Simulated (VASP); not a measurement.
A run of VASP 6.6.1 is set up as follows.

INCAR

```
ALGO = Normal ; DIPOL = 0.5 0.5 0.629
EDIFF = 1E-6 ; ENCUT = 400
GGA = PS ; GGA_COMPAT = F
IDIPOL = 3 ; ISIF = 2
ISMEAR = 0 ; IVDW = 12
LASPH = T ; LCHARG = F
LDIPOL = T ; LREAL = F
LWAVE = F ; NBANDS = 20
NELM = 120 ; NELMDL = -8
PREC = Accurate ; SIGMA = 0.04
```

File KPOINTS:

```
k-points
0
Gamma
  12 12 1
```

File POSCAR:

```
WSeS
1.0
    3.2277828047      0.0000000000      0.0000000000
   -1.6138914023      2.7953419068      0.0000000000
    0.0000000000      0.0000000000     24.5200000000
S W Se
1 1 1
Direct
    0.6666666667      0.3333333333      0.5646505384
    0.3333333333      0.6666666667      0.6264610764
    0.6666666667      0.3333333333      0.6956529214
```

Potentials or basis: VASP PAW PBE potentials, release 64 (S, W_sv, Se).

The run is started by

```bash
$ cat potpaw_PBE.64/S/POTCAR potpaw_PBE.64/W_sv/POTCAR potpaw_PBE.64/Se/POTCAR > POTCAR
$ mpirun -np 1 vasp_std > vasp.out
```

(1) Estimate the dispersion energy per atom.

(2) Estimate the largest force.

(3) Predict the band gap on the k mesh.

Answers

(1) -0.265 eV.

(2) 0.152 eV/Å.

(3) 1.73 eV, direct.

Caveat: the PAW data sets were made with another functional, which shifts forces and pressure a little; spin-orbit coupling is left out, which moves the levels of the heavy elements.

The PBEsol+D3(BJ) single point behind this (3 atoms in its input) took 3.7 min of wall time on one MPI rank of Intel Xeon 8259CL. The host was shared, so the time is rough.
